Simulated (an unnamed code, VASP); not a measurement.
## KTaO3: VASP beside the unnamed code

```xyz
5
Lattice="3.9901 0.0000 0.0000 0.0000 3.9901 0.0000 0.0000 0.0000 3.9502" Properties=species:S:1:pos:R:3 pbc="T T T"
K     0.0000    0.0000    0.0000
Ta    1.9951    1.9951    1.9751
O     1.9951    1.9951    0.0000
O     1.9951    0.0000    1.9751
O     0.0000    1.9951    1.9751
```

Change from the starting cell: uniaxial z strain -1.0%.

Alike in both runs: task single point; functional HSE06; k mesh 4 × 4 × 4; no spin polarisation.

|  | VASP | unnamed code |
| --- | --- | --- |
| version | VASP 6.6.1 | unnamed code |
| potentials or method | VASP PAW PBE potentials, release 64 (K_sv, Ta_pv, O) | plane waves, PAW |
| plane-wave cutoff (eV) | 520 | 420 |
| occupations | gaussian, width 0.01 eV | fixed |
| valence electrons in the cell | 38 | 40 |

|  | VASP | unnamed code | unnamed code less VASP |
| --- | --- | --- | --- |
| gap on the k mesh at the Fermi level (eV) | 3.48 | 3.57 | +0.087 |
| pressure (GPa) | 2.0 | 1.6 | -0.35 |
| traceless stress, the component that is largest in VASP (GPa) | 2.69 | 2.66 | -0.031 |

VASP's potentials hold 38 valence electrons a cell and the unnamed code's 40, so a difference there can come from the potentials and not from the codes. The unnamed code's warnings: stress exchange threshold loose, stress scf threshold loose.

Spin-orbit coupling is off throughout.

Time and hardware:

|  | VASP | unnamed code |
| --- | --- | --- |
| wall time | not given | 28 s |
| run on | 4 cores (one MPI rank each) | 2 threads |
| processor | Intel Xeon Platinum 8488C (Sapphire Rapids) | AMD EPYC 7R13 (Zen 3) |
| GPUs | none | 1 NVIDIA H100 GPU |
| launch command | `mpirun -np 4 vasp_std > vasp.out` | not recorded |

Each time is that of a single run on a shared host, so it is rough. A run may also have computed things that aren't shown. The unnamed code was a development build.
